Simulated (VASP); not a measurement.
Wanted: the native input for a VASP 6.6.1 run.

- Task: single point
- Functional: PBE
- Dispersion: D3(BJ)
- Potentials or basis: VASP PAW PBE potentials, release 64 (Mo_sv, S)
- Cutoff: 400 eV
- k mesh: 6 × 6 × 1
- Occupations: gaussian, width 0.1 eV
- Spin: no spin polarisation
- Dipole correction: yes
- Further INCAR settings: ALGO = Normal; EDIFF = 1e-06; NBANDS = 20; NELMDL = -8

The structure of MoS2 lies in POSCAR:

```
MoS2
1.0
    3.1496926920      0.0000000000      0.0000000000
   -1.5748463460      2.7277138854      0.0000000000
    0.0000000000      0.0000000000     32.0000000000
Mo S
1 2
Direct
    0.0000000000      0.0000000000      0.5000000000
    0.3333333333      0.6666666667      0.5498983047
    0.6666666667      0.3333333333      0.4501016953
```

These files were run (other wordings do the same):

INCAR

```
SYSTEM = MoS2
PREC     = Accurate       ! precision mode
ENCUT    = 400            ! plane-wave cutoff, eV
EDIFF    = 1E-6           ! SCF threshold, eV
ISMEAR   = 0              ! smearing method
SIGMA    = 0.1            ! smearing width, eV
LREAL    = .FALSE.        ! projectors in reciprocal space
LASPH    = .TRUE.         ! aspherical terms in the spheres
NELM     = 120            ! most SCF steps
ALGO     = Normal         ! electronic algorithm
ISIF     = 2              ! what is computed and relaxed
LWAVE    = .FALSE.        ! write WAVECAR
LCHARG   = .FALSE.        ! write CHGCAR
LDIPOL   = .TRUE.       
IDIPOL   = 3            
DIPOL    = 0.5 0.5 0.500
GGA      = PE             ! functional
IVDW     = 12             ! dispersion correction
NBANDS   = 20             ! bands
GGA_COMPAT= .FALSE.      
NELMDL   = -8
```

KPOINTS

```
regular mesh
0
G
  6 6 1
  0 0 0
```

Potentials or basis: VASP PAW PBE potentials, release 64 (Mo_sv, S).

The run is started by

```console
$ cat potpaw_PBE.64/Mo_sv/POTCAR potpaw_PBE.64/S/POTCAR > POTCAR
$ mpirun -np 1 vasp_std > vasp.out
```

Results of the run:

The largest force is 0.013 eV/Å, the band gap on the k mesh is zero (bands 13 and 14 overlap by 0.54 eV) and the dispersion energy per atom is -0.319 eV.

Caveat: the k points lie up to 0.38 Å⁻¹ apart, too coarse for converged energies and pressures of a metal.

Run time: 58 s on 1 thread of Intel Xeon 8481C, with other jobs on the host, peak memory 0.32 GiB.
